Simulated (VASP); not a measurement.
## MnV: single point with LDA

The system is MnV.

```xyz
2
Lattice="2.9000 0.0000 0.0000 0.0000 2.9000 0.0000 0.0000 0.0000 2.9000" Properties=species:S:1:pos:R:3 pbc="T T T"
Mn    0.0000    0.0000    0.0000
V     1.4500    1.4500    1.4500
```

- Program: VASP 6.6.1
- Task: single point
- Functional: LDA
- Potentials or basis: VASP PAW LDA potentials, release 64 (Mn_pv, V_sv)
- Cutoff: 500 eV
- k mesh: 6 × 6 × 6
- Occupations: gaussian, width 0.1 eV
- Spin: collinear spin, ferromagnetic start
- Starting moments: [4.0, 2.0] μB

- Pressure: -21.3 GPa
- Band gap on the k mesh: zero (filled and empty bands overlap)
- Net moment: 0.00 μB per cell
- Valence electrons inside the program's atomic spheres: Mn 11.93; V 11.65

Levels at points of the mesh, in eV from the Fermi level:
Spin up:
```tsv
k point	band 9	band 10	band 11	band 12	band 13	band 14	band 15	band 16	band 17	band 18
(0.00, 0.00, 0.00)	-4.01	-4.01	-0.87	-0.87	-0.87	1.10	1.10	2.56	2.56	2.56
(0.50, 0.00, 0.00)	-3.71	-1.95	-1.32	-0.71	-0.71	0.10	0.14	0.14	1.43	1.61
(0.50, 0.50, 0.00)	-3.99	-2.26	-2.26	0.65	0.77	1.14	1.14	1.37	2.24	2.84
(0.50, 0.50, 0.50)	-2.14	-2.14	-2.13	-2.13	-2.13	0.70	0.70	2.31	2.31	9.71
```
Spin down:
```csv
k point,band 10,band 11,band 12,band 13,band 14,band 15,band 16,band 17
"(0.00, 0.00, 0.00)",-4.01,-0.87,-0.87,-0.87,1.10,1.10,2.56,2.56
"(0.50, 0.00, 0.00)",-1.95,-1.32,-0.71,-0.71,0.10,0.14,0.14,1.43
"(0.50, 0.50, 0.00)",-2.26,-2.26,0.65,0.77,1.14,1.14,1.37,2.24
"(0.50, 0.50, 0.50)",-2.14,-2.13,-2.13,-2.13,0.70,0.70,2.31,2.31
```

Wall time 30 s on 1 thread of Intel Xeon 8481C, on a shared host, peak memory 0.14 GiB.

Caveat: the k points lie up to 0.36 Å⁻¹ apart, too coarse for converged energies and pressures of a metal; the moments typed at the start vanished in this run.
